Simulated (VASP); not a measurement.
Crystal: Mg3CdS2.

```
Mg Cd S
1.0
     5.70965    0.00000    0.00000
    -2.85483    4.94471    0.00000
     0.00000    0.00000    4.42979
Mg Cd S
3 1 2
Cartesian
  2.8548 0.0000 2.2149
  1.4274 2.4724 2.2149
  -1.4274 2.4724 2.2149
  0.0000 0.0000 0.0000
  0.0000 3.2965 0.0000
  2.8548 1.6482 0.0000
```

The cell was generated, and may not be a known phase.

```yaml
Program: VASP 6.6.1
Task: relaxation of cell and atoms
Functional: PBE
Potentials_or_basis: VASP PAW PBE potentials, release 64 (Mg, Cd, S)
Cutoff: 600 eV
k_mesh: 3 × 3 × 4
Occupations: gaussian, width 0.2 eV
Spin: no spin polarisation
```

At the start: pressure 0.8 GPa; volume 20.84 Å³/atom.

Task: How do energy, volume and symmetry change on relaxing?

Result: Over 11 steps the energy falls by 432.6 meV/atom and the volume is 22.22 Å³/atom (+6.6 %); space group P6/mmm (No. 191, to 0.1 Å) before and after.

The path:
```
step  energy change (eV)  largest force (eV/Å)  pressure (GPa)  volume (Å³)
   1              0.0000                0.0000            0.80       125.06
   2             -1.4562                0.0000            1.06       126.12
   3             -2.1430                0.0000            2.16       125.72
   4             -2.0847                0.0000            6.19       121.45
   5             -2.4853                0.0000            3.15       124.37
   6             -2.4795                0.0000            3.93       123.47
   7             -2.4953                0.0000            3.66       123.75
   8             -2.5869                0.0000           -0.67       135.65
   9             -2.5934                0.0000            0.12       133.01
  10             -2.5934                0.0000            0.06       133.20
  11             -2.5957                0.0000           -0.02       133.30
```

Final structure:
```xyz
6
Lattice="6.6776 0.0000 0.0000 -3.3388 5.7829 0.0000 0.0000 0.0000 3.4520" Properties=species:S:1:pos:R:3 pbc="T T T"
Mg    3.3388    0.0000    1.7260
Mg    1.6694    2.8915    1.7260
Mg   -1.6694    2.8915    1.7260
Cd    0.0000    0.0000    0.0000
S     0.0000    3.8553    0.0000
S     3.3388    1.9276    0.0000
```

Caveat: the k points lie up to 0.46 Å⁻¹ apart in the final cell, too coarse for converged energies and pressures of a metal; a cell axis changed by over 15 % at a fixed basis, so the end point is rough.

Timing: the PBE cell relaxation behind this (6 atoms in its input) took 4.6 min on one MPI rank of Intel Xeon (Emerald Rapids). Launch command: `mpirun -np 1 vasp_std > vasp.out`. The host was shared with other jobs, which can slow a run.
